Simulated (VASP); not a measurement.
A run of VASP 6.6.1 is set up as follows.

Contents of INCAR:

```
SYSTEM = Ti2P3
PREC = Accurate
ENCUT = 520
EDIFF = 1E-6
ISMEAR = 0
SIGMA = 0.1
LREAL = .False.
LASPH = .True.
NELM = 80
ALGO = Normal
ISIF = 2
LWAVE = .False.
LCHARG = .False.
GGA = PE
NBANDS = 28
```

KPOINTS

```
Automatic mesh
0
Gamma
  6 6 6
  0 0 0
```

File POSCAR:

```
Ti2P3
1.0
    1.6589294095      0.9577833411      8.1210504530
   -1.6589294095      0.9577833411      8.1210504530
    0.0000000000     -1.9155666823      8.1210504530
Ti P
2 3
Direct
    0.3935941522      0.3935941522      0.3935941522
    0.6064058478      0.6064058478      0.6064058478
    0.0000000000      0.0000000000      0.0000000000
    0.2025298682      0.2025298682      0.2025298682
    0.7974701318      0.7974701318      0.7974701318
```

Potentials or basis: VASP PAW PBE potentials, release 64 (Ti_sv, P).

The run is started by

```bash
$ cat potpaw_PBE.64/Ti_sv/POTCAR potpaw_PBE.64/P/POTCAR > POTCAR
$ mpirun -np 1 vasp_std > vasp.out
```

(1) Estimate the band gap on the k mesh.

(2) Estimate the largest force.

Answers

(1) zero (an odd number of electrons rules out a gap without spin polarisation).

(2) 0.018 eV/Å.

Caveat: the k points lie up to 0.37 Å⁻¹ apart, too coarse for converged energies and pressures of a metal; an odd number of electrons without spin polarisation forces a metal; a magnetic or distorted state may lie lower.

Time and hardware: the PBE single point behind this (5 atoms in its input) took 5.2 min of wall time on one MPI rank of Intel Xeon 6975P-C (Granite Rapids). The host was shared with other jobs, which can slow a run.
